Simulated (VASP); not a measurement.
# Ta4Br (Pm-3m) in VASP: notebook

The runs below take Ta4Br through single point, with PBE.

Program: VASP 6.6.1. These are calculated values, not measurements. Logs are shortened: lines on timing, memory, paths and dates and some standing lists are left out, and cuts for length are marked.

## (1) The cell of the first run

It takes space group Pm-3m (No. 221, cubic). Conventional cell: a = 4.683 Å, b = 4.683 Å, c = 4.683 Å, α = 90.00°, β = 90.00°, γ = 90.00°. Ta (site symmetry 4/mmm) has 2 Br at 2.34 Å within 3.1 Å. Ta (site symmetry m-3m) has 12 Ta at 3.31 Å and 8 Br at 4.06 Å within 4.4 Å. Within 3.1 Å of Br (site symmetry m-3m) lie 6 Ta at 2.34 Å.

## (2) Single point, PBE

INCAR

```
  ALGO = Normal
  EDIFF = 1E-6
  ENCUT = 500
  GGA = PE
  GGA_COMPAT = False
  ISIF = 2
  ISMEAR = 0
  LASPH = True
  LCHARG = False
  LREAL = False
  LWAVE = False
  NBANDS = 34
  NELM = 120
  PREC = Accurate
  SIGMA = 0.1
```

KPOINTS

```
k-points
0
Gamma
  8 8 8
```

POSCAR

```
Ta4Br
1.0
    4.6829217078      0.0000000000      0.0000000000
    0.0000000000      4.6829217078      0.0000000000
    0.0000000000      0.0000000000      4.6829217078
Ta Br
4 1
Direct
    0.0000000000      0.5000000000      0.5000000000
    0.5000000000      0.5000000000      0.0000000000
    0.5000000000      0.0000000000      0.5000000000
    0.0000000000      0.0000000000      0.0000000000
    0.5000000000      0.5000000000      0.5000000000
```

Potentials or basis: VASP PAW PBE potentials, release 64 (Ta_pv, Br).

Run with:

```sh
> cat potpaw_PBE.64/Ta_pv/POTCAR potpaw_PBE.64/Br/POTCAR > POTCAR
> mpirun -np 1 vasp_std > vasp.out
```

OUTCAR:

```text
EDIFF = 1E-6
   ENCUT = 500
   GGA = PE
   ISIF = 2
   ISMEAR = 0
   LASPH = True
   LREAL = False
   NELM = 120
   PREC = Accurate

 ion  position               nearest neighbor table
   1  0.000  0.500  0.500-   5 2.34   5 2.34   4 3.31   2 3.31   2 3.31   4 3.31   3 3.31   4 3.31
                             4 3.31   2 3.31   3 3.31   3 3.31   2 3.31   3 3.31
   2  0.500  0.500  0.000-   5 2.34   5 2.34   4 3.31   1 3.31   1 3.31   3 3.31   3 3.31   3 3.31
                             4 3.31   3 3.31   1 3.31   4 3.31   1 3.31   4 3.31
   3  0.500  0.000  0.500-   5 2.34   5 2.34   4 3.31   1 3.31   2 3.31   4 3.31   1 3.31   2 3.31
                             2 3.31   2 3.31   1 3.31   4 3.31   4 3.31   1 3.31
   4  0.000  0.000  0.000-   1 3.31   2 3.31   3 3.31   1 3.31   3 3.31   1 3.31   2 3.31   1 3.31
                             2 3.31   3 3.31   3 3.31   2 3.31
   5  0.500  0.500  0.500-   1 2.34   2 2.34   3 2.34   2 2.34   3 2.34   1 2.34

  LATTYP: Found a simple cubic cell.
 ALAT       =     4.6829217078

  Lattice vectors:

 A1 = (   4.6829217078,   0.0000000000,   0.0000000000)
 A2 = (   0.0000000000,   4.6829217078,   0.0000000000)
 A3 = (   0.0000000000,   0.0000000000,   4.6829217078)

Analysis of symmetry for initial positions (statically):
=====================================================================
 Subroutine PRICEL returns:
 Original cell was already a primitive cell.

 Routine SETGRP: Setting up the symmetry group for a
 simple cubic supercell.

 Subroutine GETGRP returns: Found 48 space group operations
 (whereof 48 operations were pure point group operations)
 out of a pool of 48 trial point group operations.

The static configuration has the point symmetry O_h .

Analysis of symmetry for dynamics (positions and initial velocities):
=====================================================================
 Subroutine PRICEL returns:
 Original cell was already a primitive cell.

 Routine SETGRP: Setting up the symmetry group for a
 simple cubic supercell.

 Subroutine GETGRP returns: Found 48 space group operations
 (whereof 48 operations were pure point group operations)
 out of a pool of 48 trial point group operations.

The dynamic configuration has the point symmetry O_h .

 Subroutine INISYM returns: Found 48 space group operations
 (whereof 48 operations are pure point group operations),
 and found     1 'primitive' translations

----------------------------------------------------------------------------------------

                                     Primitive cell

  volume of cell :     102.6953

  direct lattice vectors                    reciprocal lattice vectors
     4.682921708  0.000000000  0.000000000     0.213541900  0.000000000  0.000000000
     0.000000000  4.682921708  0.000000000     0.000000000  0.213541900  0.000000000
     0.000000000  0.000000000  4.682921708     0.000000000  0.000000000  0.213541900

  length of vectors
     4.682921708  4.682921708  4.682921708     0.213541900  0.213541900  0.213541900

  position of ions in fractional coordinates (direct lattice)
     0.000000000  0.500000000  0.500000000
     0.500000000  0.500000000  0.000000000
     0.500000000  0.000000000  0.500000000
     0.000000000  0.000000000  0.000000000
     0.500000000  0.500000000  0.500000000

  ion indices of the primitive-cell ions
   primitive index   ion index
                 1           1
                 2           2
                 3           3
                 4           4
                 5           5

----------------------------------------------------------------------------------------

 KPOINTS: k-points

Automatic generation of k-mesh.
 Grid dimensions read from file:
 generate k-points for:    8    8    8

 Generating k-lattice:

  Cartesian coordinates                     Fractional coordinates (reciprocal lattice)
     0.026692738  0.000000000  0.000000000     0.125000000  0.000000000  0.000000000
     0.000000000  0.026692738  0.000000000     0.000000000  0.125000000  0.000000000
     0.000000000  0.000000000  0.026692738     0.000000000  0.000000000  0.125000000

  Length of vectors
     0.026692738  0.026692738  0.026692738

  Shift w.r.t. Gamma in fractional coordinates (k-lattice)
     0.000000000  0.000000000  0.000000000

 Subroutine IBZKPT returns following result:
 ===========================================

 Found     35 irreducible k-points:

 Following reciprocal coordinates:
            Coordinates               Weight
  0.000000  0.000000  0.000000      1.000000
  0.125000  0.000000  0.000000      6.000000
  0.250000  0.000000  0.000000      6.000000
  0.375000  0.000000  0.000000      6.000000
  0.500000  0.000000  0.000000      3.000000
  0.125000  0.125000  0.000000     12.000000
[... 16 lines left out ...]
  0.375000  0.375000  0.125000     24.000000
  0.500000  0.375000  0.125000     24.000000
 [... further k-points ...]
   k-points           NKPTS =     35   k-points in BZ     NKDIM =     35   number of bands    NBANDS=     34
   number of dos      NEDOS =    301   number of ions     NIONS =      5
   total plane-waves  NPLWV =  46656
   dimension x,y,z NGX =    36 NGY =   36 NGZ =   36
   dimension x,y,z NGXF=    72 NGYF=   72 NGZF=   72
   ions per type =               4   1
   NGX,Y,Z   is equivalent  to a cutoff of  12.78, 12.78, 12.78 a.u.
   NGXF,Y,Z  is equivalent  to a cutoff of  25.56, 25.56, 25.56 a.u.
 SYSTEM =  unknown system
   PREC   = accura    normal or accurate (medium, high low for compatibility)
   ISTART =      0    job   : 0-new  1-cont  2-samecut
   ICHARG =      2    charge: 1-file 2-atom 10-const
   ISPIN  =      1    spin polarized calculation?
   LNONCOLLINEAR =      F non collinear calculations
   LSORBIT =      F    spin-orbit coupling
   LASPH  =      T    aspherical Exc in radial PAW
   ENCUT  =  500.0 eV  36.75 Ry    6.06 a.u.   8.54  8.54  8.54*2*pi/ulx,y,z
   NELM   =    120;   NELMIN=  2; NELMDL= -5     # of ELM steps
   EDIFF  = 0.1E-05   stopping-criterion for ELM
   LREAL  =      F    real-space projection
   EDIFFG = 0.1E-04   stopping-criterion for IOM
   NSW    =      0    number of steps for IOM
   IBRION =     -1    ionic relax: 0-MD 1-quasi-New 2-CG
   NFREE  =      0    steps in history (QN), initial steepest desc. (CG)
   ISIF   =      2    stress and relaxation
   ISYM   =      2    0-nonsym 1-usesym 2-fastsym
   POTIM  = 0.5000    time-step for ionic-motion
   TEBEG  =    0.0;   TEEND  =   0.0 temperature during run
   PSTRESS=    0.0 pullay stress
   NELECT =      51.0000    total number of electrons
   NUPDOWN=      -1.0000    fix difference up-down
   EMIN   =  10.00;   EMAX   =-10.00  energy-range for DOS
   EFERMI =   0.00;   METHOD = LEGACY
   ISMEAR =     0;   SIGMA  =   0.10  broadening in eV -4-tet -1-fermi 0-gaus
   EFERMI_NEDOS =   21; number of points for ismear=-14 and -15
   IALGO  =     38    algorithm
   IMIX   =      4    mixing-type and parameters
     AMIX     =   0.40;   BMIX     =  1.00
     AMIX_MAG =   1.60;   BMIX_MAG =  1.00
  volume/ion in A,a.u.               =      20.54       138.60
  Fermi-wavevector in a.u.,A,eV,Ry     =   1.296427  2.449891 22.867616  1.680722
  Thomas-Fermi vector in A             =   2.427884
   LORBIT       =      0    0 simple, 1 ext, 2 COOP (PROOUT), +10 PAW based schemes
   GGA     = PE    functional components
   LHFCALC =     F    Hartree Fock is set to
   AEXX    =    0.0000 exact exchange contribution
   IVDW    =     0    specifies the selected vdW correction
   LEPSILON=     F    determine dielectric tensor
   LRPA    =     F    only Hartree local field effects (RPA)
 non-spin polarized calculation
 Gauss-broadening in eV      SIGMA  =   0.10
  energy-cutoff  :      500.00
  volume of cell :      102.70
 maximum number of plane-waves:      2624
 NGX is ok and might be reduce to    36

 number of electron      51.0000011 magnetization

 Free energy of the ion-electron system (eV)
  ---------------------------------------------------
  ext. energy  EPLUGINS =         0.00000000
  ---------------------------------------------------
  free energy    TOTEN  =       -41.51500400 eV

  energy without entropy =      -41.48224435  energy(sigma->0) =      -41.49862418

 E-fermi :   5.6916     XC(G=0): -11.5983

 val. band max:        5.6795362860   @ k =   0.5000   0.3750   0.2500
 cond. band min:       5.6991844012   @ k =   0.5000   0.5000   0.5000
 fundamental gap:      0.0196481152
 Fermi energy:         5.6916429076

 k-point     1 :       0.0000    0.0000    0.0000
  band No.  band energies     occupation
      1     -29.7451      2.00000
      2     -29.7451      2.00000
      3     -29.7451      2.00000
      4     -29.4818      2.00000
      5     -29.4818      2.00000
      6     -29.4818      2.00000
[... 26 lines left out ...]
     33       9.1375      0.00000
     34       9.1377      0.00000

 k-point     2 :       0.1250    0.0000    0.0000
  band No.  band energies     occupation
      1     -29.7450      2.00000
      2     -29.7420      2.00000
      3     -29.7420      2.00000
      4     -29.4812      2.00000
      5     -29.4812      2.00000
      6     -29.4801      2.00000
[... 26 lines left out ...]
     33       9.0161      0.00000
     34       9.0994      0.00000

 k-point     3 :       0.2500    0.0000    0.0000
  band No.  band energies     occupation
      1     -29.7449      2.00000
      2     -29.7342      2.00000
      3     -29.7342      2.00000
      4     -29.4798      2.00000
      5     -29.4798      2.00000
      6     -29.4747      2.00000
[... 26 lines left out ...]
     33       8.4548      0.00000
     34       8.4575      0.00000
[... 704 lines left out ...]
 k-point    23 :       0.3750    0.3750    0.1250
  band No.  band energies     occupation
      1     -29.9620      2.00000
      2     -29.6711      2.00000
      3     -29.5587      2.00000
      4     -29.4881      2.00000
      5     -29.4871      2.00000
      6     -29.4696      2.00000
[... 26 lines left out ...]
     33       8.4061      0.00000
     34       8.5793      0.00000

 k-point    24 :       0.5000    0.3750    0.1250
  band No.  band energies     occupation
      1     -29.9781      2.00000
      2     -29.6684      2.00000
      3     -29.5426      2.00000
      4     -29.4917      2.00000
      5     -29.4869      2.00000
      6     -29.4715      2.00000
[... 26 lines left out ...]
     33       8.2168      0.00000
     34       8.5277      0.00000

 [... further k-points ...]
[... 5 lines left out ...]
  --------------------------------------------------------------------------------------
  -------------------------------------------------------------------------------------
  Total        0.1257121      0.1257121      0.1257121      0.0000000     -0.0000000     -0.0000000
  in kB        1.9612676      1.9612676      1.9612676      0.0000000     -0.0000000     -0.0000000
  external PRESSURE =       1.9612676 kB  Pullay stress =       0.0000000 kB

 VOLUME and BASIS-vectors are now :
 -----------------------------------------------------------------------------
  energy-cutoff  :      500.00
  volume of cell :      102.70
      direct lattice vectors                 reciprocal lattice vectors
     4.682921708  0.000000000  0.000000000     0.213541900  0.000000000  0.000000000
     0.000000000  4.682921708  0.000000000     0.000000000  0.213541900  0.000000000
     0.000000000  0.000000000  4.682921708     0.000000000  0.000000000  0.213541900

 POSITION                                       TOTAL-FORCE (eV/Angst)
 -----------------------------------------------------------------------------------
      0.00000      2.34146      2.34146         0.000000      0.000000      0.000000
      2.34146      2.34146      0.00000         0.000000      0.000000      0.000000
      2.34146      0.00000      2.34146         0.000000      0.000000      0.000000
      0.00000      0.00000      0.00000         0.000000      0.000000      0.000000
      2.34146      2.34146      2.34146         0.000000      0.000000      0.000000
 -----------------------------------------------------------------------------------
    total drift:                                0.000000      0.000000      0.000000

  FREE ENERGIE OF THE ION-ELECTRON SYSTEM (eV)
  ---------------------------------------------------
  free  energy   TOTEN  =       -41.5150039972 eV

  energy  without entropy=      -41.4822443548  energy(sigma->0) =      -41.49862418
```

Wall time 49 s (1 thread of Intel Xeon 8481C, shared host); peak memory 0.26 GiB.

What came out:

```yaml
Free_energy: -41.5150 eV
Pressure: 0.2 GPa
Band_gap_on_the_k_mesh: zero (an odd number of electrons rules out a gap without spin polarisation)
```

Levels at points of the mesh, in eV from the Fermi level:
```tsv
k point	band 22	band 23	band 24	band 25	band 26	band 27	band 28	band 29	band 30	band 31
(0.00, 0.00, 0.00)	-3.36	-0.55	-0.55	-0.48	-0.48	-0.48	2.78	2.78	2.82	2.82
(0.50, 0.00, 0.00)	-2.11	-1.47	-0.49	-0.11	-0.11	-0.05	0.60	0.95	0.95	1.02
(0.50, 0.50, 0.00)	-2.25	-1.26	-0.77	-0.54	-0.54	0.97	0.99	1.01	1.02	1.23
(0.50, 0.50, 0.50)	-0.77	-0.77	-0.48	-0.48	-0.48	0.01	0.01	2.33	2.33	2.33
```

Caveat: spin-orbit coupling is left out, which moves the levels of the heavy elements.

## (3) Single point, PBE, collinear spin

This run uses another cell than the first one, of 18.07 Å³/atom.

INCAR

```
PREC     = Accurate       # precision mode
ENCUT    = 500            # plane-wave cutoff, eV
EDIFF    = 1E-6           # SCF threshold, eV
ISMEAR   = 0              # smearing method
SIGMA    = 0.1            # smearing width, eV
LREAL    = False          # projectors in reciprocal space
LASPH    = True           # aspherical terms in the spheres
NELM     = 200            # most SCF steps
ALGO     = Normal         # electronic algorithm
ISIF     = 2              # what is computed and relaxed
LWAVE    = False          # write WAVECAR
LCHARG   = False          # write CHGCAR
ISPIN    = 2              # spin polarisation
MAGMOM   = 1 1 1 1 0      # initial moments
LORBIT   = 11             # projections on sites
LMAXMIX  = 4              # l up to which the mixer works
GGA      = PE             # functional
NBANDS   = 38             # bands
GGA_COMPAT= False
```

KPOINTS

```
regular mesh
0
Gamma
  4 4 4
```

Changes to POSCAR since step 2:

```diff
@@ -2,5 +2,5 @@
 1.0
-    4.6829217078      0.0000000000      0.0000000000
-    0.0000000000      4.6829217078      0.0000000000
-    0.0000000000      0.0000000000      4.6829217078
+    4.4873677000      0.0000000000      0.0000000000
+    0.0000000000      4.4873677000      0.0000000000
+    0.0000000000      0.0000000000      4.4873677000
 Ta Br
```

Potentials or basis: VASP PAW PBE potentials, release 64 (Ta_pv, Br).

Run with:

```sh
> cat potpaw_PBE.64/Ta_pv/POTCAR potpaw_PBE.64/Br/POTCAR > POTCAR
> mpirun -np 1 vasp_std > vasp.out
```

It took 40 s on 1 thread of Intel Xeon 8481C, shared host; peak memory 0.26 GiB.

It converged, with:

```
Free energy                                           : -40.5380 eV
Pressure                                              : 28.2 GPa
Net moment                                            : 0.01 μB per cell
Valence electrons inside the program's atomic spheres : Ta 9.11, 8.57 (each value once); Br 5.66
```

Levels at points of the mesh, in eV from the Fermi level:
Spin up:
```tsv
k point	band 22	band 23	band 24	band 25	band 26	band 27	band 28	band 29	band 30	band 31
(0.00, 0.00, 0.00)	-3.86	-0.56	-0.56	-0.56	-0.44	-0.44	3.35	3.35	3.35	3.37
(0.50, 0.00, 0.00)	-2.47	-1.76	-0.32	-0.05	-0.05	-0.02	0.72	1.14	1.14	1.28
(0.50, 0.50, 0.00)	-2.53	-1.44	-0.94	-0.63	-0.63	1.15	1.15	1.20	1.44	1.44
(0.50, 0.50, 0.50)	-0.63	-0.63	-0.57	-0.57	-0.57	-0.01	-0.01	2.86	2.86	2.86
```
Spin down:
| k point | band 23 | band 24 | band 25 | band 26 | band 27 | band 28 | band 29 | band 30 |
| --- | --- | --- | --- | --- | --- | --- | --- | --- |
| (0.00, 0.00, 0.00) | -0.56 | -0.56 | -0.56 | -0.44 | -0.44 | 3.36 | 3.36 | 3.36 |
| (0.50, 0.00, 0.00) | -1.75 | -0.32 | -0.04 | -0.04 | -0.02 | 0.73 | 1.14 | 1.14 |
| (0.50, 0.50, 0.00) | -1.44 | -0.93 | -0.63 | -0.63 | 1.15 | 1.16 | 1.20 | 1.44 |
| (0.50, 0.50, 0.50) | -0.63 | -0.57 | -0.57 | -0.57 | 0.00 | 0.00 | 2.86 | 2.86 |

Caveat: the cell stands under pressure; spin-orbit coupling is left out, which moves the levels of the heavy elements.

## (4) Single point, PBE, collinear spin

INCAR

```
SYSTEM = Ta4Br
  PREC = Accurate
  ENCUT = 500
  EDIFF = 1E-6
  ISMEAR = 0
  SIGMA = 0.1
  LREAL = .False.
  LASPH = .True.
  NELM = 200
  ALGO = Normal
  ISIF = 2
  LWAVE = .False.
  LCHARG = .False.
  ISPIN = 2
  MAGMOM = 1 1 1 1 0
  LORBIT = 11
  LMAXMIX = 4
  GGA = PE
  NBANDS = 38
  GGA_COMPAT = .False.
```

KPOINTS

```
regular mesh
0
Gamma
  4 4 4
  0 0 0
```

Changes to POSCAR since step 3:

```diff
@@ -2,5 +2,5 @@
 1.0
-    4.4873677000      0.0000000000      0.0000000000
-    0.0000000000      4.4873677000      0.0000000000
-    0.0000000000      0.0000000000      4.4873677000
+    4.6845694204      0.0000000000      0.0000000000
+    0.0000000000      4.6845694204      0.0000000000
+    0.0000000000      0.0000000000      4.6845694204
 Ta Br
```

Run with:

```sh
> cat potpaw_PBE.64/Ta_pv/POTCAR potpaw_PBE.64/Br/POTCAR > POTCAR
> mpirun -np 1 vasp_std > vasp.out
```

It took 46 s on 1 thread of Intel Xeon 8481C, shared host; peak memory 0.26 GiB.

The run converged. Its results:

```yaml
Free_energy: -41.5267 eV
Pressure: 0.2 GPa
Net_moment: 0.00 μB per cell
Valence_electrons_inside_the_program's_atomic_spheres: Ta 8.86, 8.44 (each value once); Br 5.41
```

Levels at points of the mesh, in eV from the Fermi level:
Spin up:
| k point | band 23 | band 24 | band 25 | band 26 | band 27 | band 28 | band 29 | band 30 |
| --- | --- | --- | --- | --- | --- | --- | --- | --- |
| (0.00, 0.00, 0.00) | -0.49 | -0.49 | -0.44 | -0.44 | -0.44 | 2.81 | 2.81 | 2.86 |
| (0.50, 0.00, 0.00) | -1.42 | -0.43 | -0.07 | -0.07 | -0.01 | 0.63 | 0.99 | 0.99 |
| (0.50, 0.50, 0.00) | -1.21 | -0.73 | -0.49 | -0.49 | 1.02 | 1.03 | 1.06 | 1.08 |
| (0.50, 0.50, 0.50) | -0.72 | -0.43 | -0.43 | -0.43 | 0.05 | 0.05 | 2.37 | 2.37 |
Spin down:
| k point | band 24 | band 25 | band 26 | band 27 | band 28 | band 29 |
| --- | --- | --- | --- | --- | --- | --- |
| (0.00, 0.00, 0.00) | -0.49 | -0.44 | -0.44 | -0.44 | 2.81 | 2.81 |
| (0.50, 0.00, 0.00) | -0.43 | -0.07 | -0.07 | -0.01 | 0.63 | 0.99 |
| (0.50, 0.50, 0.00) | -0.73 | -0.49 | -0.49 | 1.02 | 1.03 | 1.06 |
| (0.50, 0.50, 0.50) | -0.43 | -0.43 | -0.43 | 0.05 | 0.05 | 2.37 |

Caveat: spin-orbit coupling is left out, which moves the levels of the heavy elements.

## (5) The runs side by side

| spin | cell | k mesh | gap on the mesh (eV) | pressure (GPa) | moment (μB) |
| --- | --- | --- | --- | --- | --- |
| off | a = 4.683 Å, 5 atoms | 8 × 8 × 8 | none | 0.2 | - |
| collinear | a = 4.487 Å, 5 atoms | 4 × 4 × 4 | none | 28.2 | 0.01 |
| collinear | a = 4.685 Å, 5 atoms | 4 × 4 × 4 | none | 0.2 | 0.00 |

Alike in all rows: task single point; level PBE; potentials or basis VASP PAW PBE potentials, release 64 (Ta_pv, Br); cutoff (eV) 500; smearing gaussian 0.1 eV.

Caveats: spin-orbit coupling is left out, which moves the levels of the heavy elements; the cell stands under pressure (at least some runs).

Absolute energies hang on the potentials; compare differences alone.

The gap in the log of VASP goes by the Fermi energy; the results here count the filled bands.